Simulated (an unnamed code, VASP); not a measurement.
# Two plane-wave programs on ScGa5S

```
Sc Ga S
1.0
     3.68064    0.00000    0.00000
     0.00000    3.68064    0.00000
     0.00000    0.00000   10.27320
Sc Ga S
1 5 1
Direct
  0.00000 0.00000 0.00000
  0.00000 0.00000 0.50000
  0.00000 0.50000 0.28315
  0.00000 0.50000 0.71685
  0.50000 0.00000 0.71685
  0.50000 0.00000 0.28315
  0.50000 0.50000 0.00000
```

Alike in both runs: functional PBE; k mesh 8 × 8 × 4; occupations gaussian, width 0.1 eV; no spin polarisation.

The unnamed code relaxed the structure, and its values are those at the end. VASP's run is a single point on that final structure, the one shown.

```csv
,VASP,unnamed code
version,VASP 6.6.1,unnamed code
potentials or method,"VASP PAW PBE potentials, release 64 (Sc_sv, Ga_d, S)","scalar-relativistic, plane waves, PAW"
plane-wave cutoff (eV),520,420
valence electrons in the cell,82,82
```

```csv
,VASP,unnamed code,unnamed code less VASP
gap on the k mesh at the Fermi level (eV),none,none,-
pressure (GPa),0.1,0.0,-0.14
```

A gap of «none» marks a metal or a gap that the smearing closes. With one functional, cell and mesh, what is left measures potentials, basis and numerics.

Time and hardware:

|  | unnamed code | VASP |
| --- | --- | --- |
| wall time | 128 s | not given |
| run on | 1 thread | 1 core |
| processor | Arm Neoverse V1 | Intel Xeon Platinum 8375C (Ice Lake) |
| launch command | `dft run input.yaml --threads 1 --pin off --max-ram 2560MiB --backend cpu --events-out ev --progress --plain --runs-dir out` | `mpirun -np 1 vasp_std > vasp.out` |

Each time is that of a single run on a host shared with other jobs, which can slow it. The unnamed code's time covers its whole relaxation, of 6 steps. The unnamed code was a development build.
